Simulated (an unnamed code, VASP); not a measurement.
## Two plane-wave programs on Ga2SnSe3

The input INCAR:

```
SYSTEM = Ga2SnSe3
PREC = Accurate
ENCUT = 600
EDIFF = 1E-7
ISMEAR = 0
SIGMA = 0.1
LREAL = .False.
LASPH = .True.
NELM = 60
ALGO = Normal
ISIF = 3
LWAVE = .False.
LCHARG = .False.
GGA = PE
IBRION = 2
NSW = 90
EDIFFG = -0.04
```

File KPOINTS:

```
Automatic mesh
0
Gamma
  6 6 2
  0 0 0
```

POSCAR

```
Ga2SnSe3
1.0
    4.5924801500      0.0000000000      0.0000000000
   -2.2962400700      3.9772044700      0.0000000000
    0.0000000000      0.0000000000      7.9358702000
Ga Sn Se
2 1 3
Direct
    0.6666666700      0.3333333300      0.5000000000
    0.3333333300      0.6666666700      0.0000000000
    0.6666666700      0.3333333300      0.0000000000
    0.0000000000      0.0000000000      0.3564053200
    0.0000000000      0.0000000000      0.6435946800
    0.0000000000      0.0000000000      0.0000000000
```

Input for the unnamed code:

```yaml
crystal:
  lattice:
    - [4.59248015, 0.0, 0.0]
    - [-2.29624007, 3.97720447, 0.0]
    - [0.0, 0.0, 7.9358702]
  atoms:
    - { symbol: Ga, position: [0.66666667, 0.33333333, 0.5] }
    - { symbol: Ga, position: [0.33333333, 0.66666667, 0.0] }
    - { symbol: Sn, position: [0.66666667, 0.33333333, 0.0] }
    - { symbol: Se, position: [0.0, 0.0, 0.35640532] }
    - { symbol: Se, position: [0.0, 0.0, 0.64359468] }
    - { symbol: Se, position: [0.0, 0.0, 0.0] }
basis:
  ecutwfc: 420
kpoints:
  mp_grid: { grid: [6, 6, 2] }
hamiltonian:
  xc: pbe
scf:
  occupations: { method: gaussian, width: 0.1 }
  lower_state_search: "off"
output:
  forces: true
  stress: true
  eigenvalues: true
relax:
  adjacent_minimum: "off"
  f_tol: 0.04
  max_steps: 70
  cell: { stress_tol: 0.4 }
```

Alike in both runs: task relaxation of cell and atoms; functional PBE; k mesh 6 × 6 × 2; occupations gaussian, width 0.1 eV; no spin polarisation.

```csv
,VASP,unnamed code
version,VASP 6.6.1,unnamed code
potentials or method,"VASP PAW PBE potentials, release 64 (Ga_d, Sn_d, Se), cutoff 600 eV","scalar-relativistic, plane waves, PAW"
valence electrons in the cell,58,88
```

The unnamed code gave:

- gap on the k mesh at the Fermi level, each at its own relaxed structure (eV): none
- relaxed volume (Å³/atom): 32.42
- relaxed cell length with the largest relative difference (Å): 8.647

**Question.** Which values does VASP return?

**Answer.** gap on the k mesh at the Fermi level, each at its own relaxed structure (eV): none; relaxed volume (Å³/atom): 32.86; relaxed cell length with the largest relative difference (Å): 8.695.

A gap of «none» marks a metal or a gap that the smearing closes. VASP's potentials hold 58 valence electrons a cell and the unnamed code's 88, so a difference there can come from the potentials and not from the codes.

The k mesh is coarse, so the values compare programs but aren't converged. Noted on VASP's run: the volume moved by over 15 %.

Cost of the runs:

- unnamed code: 20 s of wall time on 1 thread of an AMD EPYC 9R45 (Zen 5), started by `dft run input.yaml --threads 1 --pin off --max-ram 2560MiB --backend cpu --events-out ev --progress --plain --runs-dir out`.

Each run was timed once on a host shared with other jobs, which can slow it. The unnamed code's time covers its whole relaxation, of 6 steps. The unnamed code was a development build.
